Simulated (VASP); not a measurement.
# Si3Ge (P-4m2) in VASP: single point with HSE06

Aim: the single point of Si3Ge with HSE06.

All numbers are computed with VASP 6.6.1; they aren't measurements. Logs are shortened: lines on timing, memory, paths and dates and some standing lists are left out, and cuts for length are marked.

## (1) The cell of the first run

The structure is tetragonal, space group P-4m2 (No. 115). The conventional cell has a = 4.039 Å, b = 4.039 Å, c = 5.696 Å, α = 90.00°, β = 90.00°, γ = 90.00°. Si (site symmetry 2mm) has 2 Si at 2.45 Å and 2 Ge at 2.49 Å within 3.2 Å. Si (site symmetry -4m2) has 4 Si at 2.45 Å within 3.2 Å. Within 3.3 Å of Ge (site symmetry -4m2) lie 4 Si at 2.49 Å.

## (2) Single point, HSE06 (strain +3.9%)

File POSCAR:

```
Si3Ge
1.0
    4.0389547665      0.0000000000      0.0000000000
    0.0000000000      4.0389547665      0.0000000000
    0.0000000000      0.0000000000      5.6964442879
Si Ge
3 1
Direct
    0.5000000000      0.0000000000      0.7551083715
    0.5000000000      0.5000000000      0.0000000000
    0.0000000000      0.5000000000      0.2448916285
    0.0000000000      0.0000000000      0.5000000000
```

File INCAR.step1:

```
  PREC = Accurate
  ENCUT = 520
  EDIFF = 1E-5
  ISMEAR = 0
  SIGMA = 0.01
  LREAL = F
  LASPH = T
  NELM = 60
  ALGO = Normal
  ISIF = 2
  LWAVE = T
  LCHARG = F
  NBANDS = 21
  GGA = PE
```

File INCAR.step2:

```
  PREC = Accurate
  ENCUT = 520
  EDIFF = 1E-7
  ISMEAR = 0
  SIGMA = 0.01
  LREAL = F
  LASPH = T
  NELM = 60
  ALGO = Normal
  ISIF = 2
  LWAVE = F
  LCHARG = F
  GGA = PE
  LHFCALC = T
  HFSCREEN = 0.2079
  PRECFOCK = Normal
  NBANDS = 21
  ISTART = 1
```

File KPOINTS:

```
Automatic mesh
0
Gamma
  4 4 4
```

Potentials or basis: VASP PAW PBE potentials, release 64 (Si, Ge_d).

The run is started by

```bash
$ cat potpaw_PBE.64/Si/POTCAR potpaw_PBE.64/Ge_d/POTCAR > POTCAR
$ cp INCAR.step1 INCAR
$ mpirun -np 1 vasp_std > vasp.out
$ cp INCAR.step2 INCAR
$ mpirun -np 1 vasp_std > vasp.out
```

OUTCAR:

```text
PREC = Accurate
   ENCUT = 520
   EDIFF = 1E-7
   ISMEAR = 0
   LREAL = F
   LASPH = T
   NELM = 60
   ISIF = 2
   GGA = PE
   LHFCALC = T
   HFSCREEN = 0.2079
   PRECFOCK = Normal
   ISTART = 1

 ion  position               nearest neighbor table
   1  0.500  0.000  0.755-   2 2.45   2 2.45   4 2.49   4 2.49
   2  0.500  0.500  0.000-   1 2.45   3 2.45   1 2.45   3 2.45
   3  0.000  0.500  0.245-   2 2.45   2 2.45   4 2.49   4 2.49
   4  0.000  0.000  0.500-   1 2.49   3 2.49   3 2.49   1 2.49

  LATTYP: Found a simple tetragonal cell.
 ALAT       =     4.0389547665
 C/A-ratio  =     1.4103758564

  Lattice vectors:

 A1 = (   4.0389547665,   0.0000000000,   0.0000000000)
 A2 = (   0.0000000000,   4.0389547665,   0.0000000000)
 A3 = (   0.0000000000,   0.0000000000,   5.6964442879)

Analysis of symmetry for initial positions (statically):
=====================================================================
 Subroutine PRICEL returns:
 Original cell was already a primitive cell.

 Routine SETGRP: Setting up the symmetry group for a
 simple tetragonal supercell.

 Subroutine GETGRP returns: Found  8 space group operations
 (whereof  8 operations were pure point group operations)
 out of a pool of 16 trial point group operations.

The static configuration has the point symmetry D_2d.

Analysis of symmetry for dynamics (positions and initial velocities):
=====================================================================
 Subroutine PRICEL returns:
 Original cell was already a primitive cell.

 Routine SETGRP: Setting up the symmetry group for a
 simple tetragonal supercell.

 Subroutine GETGRP returns: Found  8 space group operations
 (whereof  8 operations were pure point group operations)
 out of a pool of 16 trial point group operations.

The dynamic configuration has the point symmetry D_2d.

 Subroutine INISYM returns: Found  8 space group operations
 (whereof  8 operations are pure point group operations),
 and found     1 'primitive' translations

----------------------------------------------------------------------------------------

                                     Primitive cell

  volume of cell :      92.9270

  direct lattice vectors                    reciprocal lattice vectors
     4.038954766  0.000000000  0.000000000     0.247588809  0.000000000  0.000000000
     0.000000000  4.038954766  0.000000000     0.000000000  0.247588809  0.000000000
     0.000000000  0.000000000  5.696444288     0.000000000  0.000000000  0.175548105

  length of vectors
     4.038954766  4.038954766  5.696444288     0.247588809  0.247588809  0.175548105

  position of ions in fractional coordinates (direct lattice)
     0.500000000  0.000000000  0.755108372
     0.500000000  0.500000000  0.000000000
     0.000000000  0.500000000  0.244891628
     0.000000000  0.000000000  0.500000000

  ion indices of the primitive-cell ions
   primitive index   ion index
                 1           1
                 2           2
                 3           3
                 4           4

----------------------------------------------------------------------------------------

 KPOINTS: Automatic mesh

Automatic generation of k-mesh.
 Grid dimensions read from file:
 generate k-points for:    4    4    4

 Generating k-lattice:

  Cartesian coordinates                     Fractional coordinates (reciprocal lattice)
     0.061897202  0.000000000  0.000000000     0.250000000  0.000000000  0.000000000
     0.000000000  0.061897202  0.000000000     0.000000000  0.250000000  0.000000000
     0.000000000  0.000000000  0.043887026     0.000000000  0.000000000  0.250000000

  Length of vectors
     0.061897202  0.061897202  0.043887026

  Shift w.r.t. Gamma in fractional coordinates (k-lattice)
     0.000000000  0.000000000  0.000000000

 Subroutine IBZKPT returns following result:
 ===========================================

 Found     18 irreducible k-points:

 Following reciprocal coordinates:
            Coordinates               Weight
  0.000000  0.000000  0.000000      1.000000
  0.250000  0.000000  0.000000      4.000000
  0.500000  0.000000  0.000000      2.000000
  0.250000  0.250000  0.000000      4.000000
  0.500000  0.250000  0.000000      4.000000
  0.500000  0.500000  0.000000      1.000000
[... 10 lines left out ...]
  0.500000  0.250000  0.500000      4.000000
  0.500000  0.500000  0.500000      1.000000
   k-points           NKPTS =     18   k-points in BZ     NKDIM =     64   number of bands    NBANDS=     21
   number of dos      NEDOS =    301   number of ions     NIONS =      4
   total plane-waves  NPLWV =  37800
   dimension x,y,z NGX =    30 NGY =   30 NGZ =   42
   dimension x,y,z NGXF=    60 NGYF=   60 NGZF=   84
   ions per type =               3   1
   NGX,Y,Z   is equivalent  to a cutoff of  12.35, 12.35, 12.26 a.u.
   NGXF,Y,Z  is equivalent  to a cutoff of  24.70, 24.70, 24.51 a.u.
 SYSTEM =  unknown system
   PREC   = accura    normal or accurate (medium, high low for compatibility)
   ISTART =      1    job   : 0-new  1-cont  2-samecut
   ICHARG =      0    charge: 1-file 2-atom 10-const
   ISPIN  =      1    spin polarized calculation?
   LNONCOLLINEAR =      F non collinear calculations
   LSORBIT =      F    spin-orbit coupling
   LASPH  =      T    aspherical Exc in radial PAW
   ENCUT  =  520.0 eV  38.22 Ry    6.18 a.u.   7.51  7.51 10.59*2*pi/ulx,y,z
   NELM   =     60;   NELMIN=  2; NELMDL=  0     # of ELM steps
   EDIFF  = 0.1E-06   stopping-criterion for ELM
   LREAL  =      F    real-space projection
   EDIFFG = 0.1E-05   stopping-criterion for IOM
   NSW    =      0    number of steps for IOM
   IBRION =     -1    ionic relax: 0-MD 1-quasi-New 2-CG
   NFREE  =      0    steps in history (QN), initial steepest desc. (CG)
   ISIF   =      2    stress and relaxation
   ISYM   =      3    0-nonsym 1-usesym 2-fastsym
   POTIM  = 0.5000    time-step for ionic-motion
   TEBEG  =    0.0;   TEEND  =   0.0 temperature during run
   PSTRESS=    0.0 pullay stress
   NELECT =      26.0000    total number of electrons
   NUPDOWN=      -1.0000    fix difference up-down
   EMIN   =  10.00;   EMAX   =-10.00  energy-range for DOS
   EFERMI =   0.00;   METHOD = LEGACY
   ISMEAR =     0;   SIGMA  =   0.01  broadening in eV -4-tet -1-fermi 0-gaus
   EFERMI_NEDOS =   21; number of points for ismear=-14 and -15
   IALGO  =     38    algorithm
   IMIX   =      1    mixing-type and parameters
     AMIX     =   0.40;   BMIX     =  1.00
     AMIX_MAG =   1.60;   BMIX_MAG =  1.00
  volume/ion in A,a.u.               =      23.23       156.78
  Fermi-wavevector in a.u.,A,eV,Ry     =   1.070743  2.023411 15.598958  1.146491
  Thomas-Fermi vector in A             =   2.206463
   LORBIT       =      0    0 simple, 1 ext, 2 COOP (PROOUT), +10 PAW based schemes
   GGA     = PE    functional components
   LHFCALC =     T    Hartree Fock is set to
   PRECFOCK=normal    Normal, Fast or Accurate (Low or Medium for compatibility)
   ENCUT4O =  -1.0   cutoff for four orbital integrals eV
   NKREDX  =     1    reduce k-point grid by
   NKREDY  =     1    reduce k-point grid by
   NKREDZ  =     1    reduce k-point grid by
   AEXX    =    0.2500 exact exchange contribution
   HFSCREEN=    0.2079 screening length (either q_TF or 0.3 A-1)
   HFSCREENC=   0.2079 screening length for correlation (either q_TF or 0.3 A-1)
   ENCUTFOCK=  -1.0 apply spherical cutoff to Coloumb kernel
   IVDW    =     0    specifies the selected vdW correction
   LEPSILON=     F    determine dielectric tensor
   LRPA    =     F    only Hartree local field effects (RPA)
 non-spin polarized calculation
 Gauss-broadening in eV      SIGMA  =   0.01
  energy-cutoff  :      520.00
  volume of cell :       92.93
 maximum number of plane-waves:      2558
  NGX = 24; NGY = 24; NGZ = 32

 number of electron      25.9999965 magnetization

 Free energy of the ion-electron system (eV)
  ---------------------------------------------------
  ext. energy  EPLUGINS =         0.00000000
  ---------------------------------------------------
  free energy    TOTEN  =       -23.71673699 eV

  energy without entropy =      -23.71673699  energy(sigma->0) =      -23.71673699

 E-fermi :   4.2989     XC(G=0):  -7.5799

 val. band max:        4.1710924291   @ k =   0.0000   0.0000   0.0000
 cond. band min:       5.3070235199   @ k =   0.5000   0.5000   0.0000
 fundamental gap:      1.1359310908
 Fermi energy:         4.2988722287

 k-point     1 :       0.0000    0.0000    0.0000
  band No.  band energies     occupation
      1     -23.1231      2.00000
      2     -23.1221      2.00000
      3     -23.1221      2.00000
      4     -23.1063      2.00000
      5     -23.0978      2.00000
      6      -8.4902      2.00000
[... 13 lines left out ...]
     20      12.0999      0.00000
     21      13.0052      0.00000

 k-point     2 :       0.2500    0.0000    0.0000
  band No.  band energies     occupation
      1     -23.1235      2.00000
      2     -23.1220      2.00000
      3     -23.1206      2.00000
      4     -23.1055      2.00000
      5     -23.0984      2.00000
      6      -7.9632      2.00000
[... 13 lines left out ...]
     20      11.5102      0.00000
     21      12.3334      0.00000

 k-point     3 :       0.5000    0.0000    0.0000
  band No.  band energies     occupation
      1     -23.1244      2.00000
      2     -23.1220      2.00000
      3     -23.1187      2.00000
      4     -23.1044      2.00000
      5     -23.0991      2.00000
      6      -6.6671      2.00000
[... 13 lines left out ...]
     20      10.3968      0.00000
     21      10.5902      0.00000
[... 313 lines left out ...]
 k-point    17 :       0.5000    0.2500    0.5000
  band No.  band energies     occupation
      1     -23.1244      2.00000
      2     -23.1232      2.00000
      3     -23.1158      2.00000
      4     -23.1040      2.00000
      5     -23.0998      2.00000
      6      -5.9156      2.00000
[... 13 lines left out ...]
     20      11.9250      0.00000
     21      11.9625      0.00000

 k-point    18 :       0.5000    0.5000    0.5000
  band No.  band energies     occupation
      1     -23.1243      2.00000
      2     -23.1243      2.00000
      3     -23.1133      2.00000
      4     -23.1034      2.00000
      5     -23.1006      2.00000
      6      -4.7846      2.00000
[... 13 lines left out ...]
     20       9.6874      0.00000
     21       9.6874      0.00000

------------------------ aborting loop because EDIFF is reached ----------------------------------------

  FORCE on cell =-STRESS in cart. coord.  units (eV):
  Direction    XX          YY          ZZ          XY          YZ          ZX
  --------------------------------------------------------------------------------------
  -------------------------------------------------------------------------------------
  Total       -4.6645128     -4.6645128     -5.1320159      0.0000000      0.0000000      0.0000000
  in kB      -80.4220315    -80.4220315    -88.4823699      0.0000000      0.0000000      0.0000000
  external PRESSURE =     -83.1088110 kB  Pullay stress =       0.0000000 kB

 VOLUME and BASIS-vectors are now :
 -----------------------------------------------------------------------------
  energy-cutoff  :      520.00
  volume of cell :       92.93
      direct lattice vectors                 reciprocal lattice vectors
     4.038954766  0.000000000  0.000000000     0.247588809  0.000000000  0.000000000
     0.000000000  4.038954766  0.000000000     0.000000000  0.247588809  0.000000000
     0.000000000  0.000000000  5.696444288     0.000000000  0.000000000  0.175548105

 POSITION                                       TOTAL-FORCE (eV/Angst)
 -----------------------------------------------------------------------------------
      2.01948      0.00000      4.30143        -0.000000      0.000000      0.030280
      2.01948      2.01948      0.00000        -0.000000     -0.000000      0.000000
      0.00000      2.01948      1.39501        -0.000000     -0.000000     -0.030280
      0.00000      0.00000      2.84822         0.000000     -0.000000      0.000000
 -----------------------------------------------------------------------------------
    total drift:                               -0.000001     -0.000000     -0.000001

  FREE ENERGIE OF THE ION-ELECTRON SYSTEM (eV)
  ---------------------------------------------------
  free  energy   TOTEN  =       -23.7167369858 eV

  energy  without entropy=      -23.7167369858  energy(sigma->0) =      -23.71673699
```

Wall time 47 min (1 thread of Intel Xeon Platinum 8259CL at 2.50GHz (Skylake/Cascade Lake), shared host); peak memory 0.34 GiB.

What came out:

```yaml
Free_energy: -23.7167 eV
Pressure: -8.3 GPa
Largest_force: 0.030 eV/Å
Band_gap_on_the_k_mesh: 1.14 eV (least direct gap 1.38 eV)
```

Forces on the atoms (eV/Å):
```
Si   0.000  0.000  0.030
Si   0.000  0.000  0.000
Si   0.000  0.000 -0.030
Ge   0.000  0.000  0.000
```

Caveat: the cell differs from its parent crystal (strain +3.9%); the cell stands under tension; the PAW data sets were made with another functional, which shifts forces and pressure a little. A k mesh can miss the band edges.
